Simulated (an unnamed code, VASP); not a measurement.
## One calculation of AsSe2, two programs

```
CELL_PARAMETERS angstrom
0.00000 3.99759 3.99759
3.99759 0.00000 3.99759
3.99759 3.99759 0.00000
ATOMIC_POSITIONS crystal
As 0.00000 0.00000 0.00000
As 0.25000 0.25000 0.25000
Se 0.62500 0.12500 0.62500
Se 0.62500 0.62500 0.12500
Se 0.12500 0.62500 0.62500
Se 0.62500 0.62500 0.62500
```

Change from the starting cell: species swapped into the ScCo2 type (Fd-3m, No. 227).

Alike in both runs: functional PBE; k mesh 8 × 8 × 8; occupations gaussian, width 0.1 eV; no spin polarisation.

The unnamed code relaxed the structure, and its values are those at the end. VASP's run is a single point on that final structure, the one shown.

|  | VASP | unnamed code |
| --- | --- | --- |
| version | VASP 6.6.1 | unnamed code |
| potentials or method | VASP PAW PBE potentials, release 64 (As, Se) | scalar-relativistic, plane waves, PAW |
| plane-wave cutoff (eV) | 520 | 420 |
| valence electrons in the cell | 34 | 94 |

|  | VASP | unnamed code | unnamed code less VASP |
| --- | --- | --- | --- |
| gap on the k mesh at the Fermi level (eV) | none | none | - |
| pressure (GPa) | 0.0 | 0.0 | 0.00 |

A gap of «none» marks a metal or a gap that the smearing closes. VASP's potentials hold 34 valence electrons a cell and the unnamed code's 94, so a difference there can come from the potentials and not from the codes.

Time and hardware:

- unnamed code: 40 s of wall time on 1 thread of an Arm Neoverse V2, started by `dft run input.yaml --threads 1 --pin off --max-ram 2560MiB --backend cpu --events-out ev --progress --plain --runs-dir out`.

Each time is that of a single run on a shared host, so it is rough. The unnamed code's time covers its whole relaxation, of 4 steps. The unnamed code was a development build. These times show the scale of the cost.
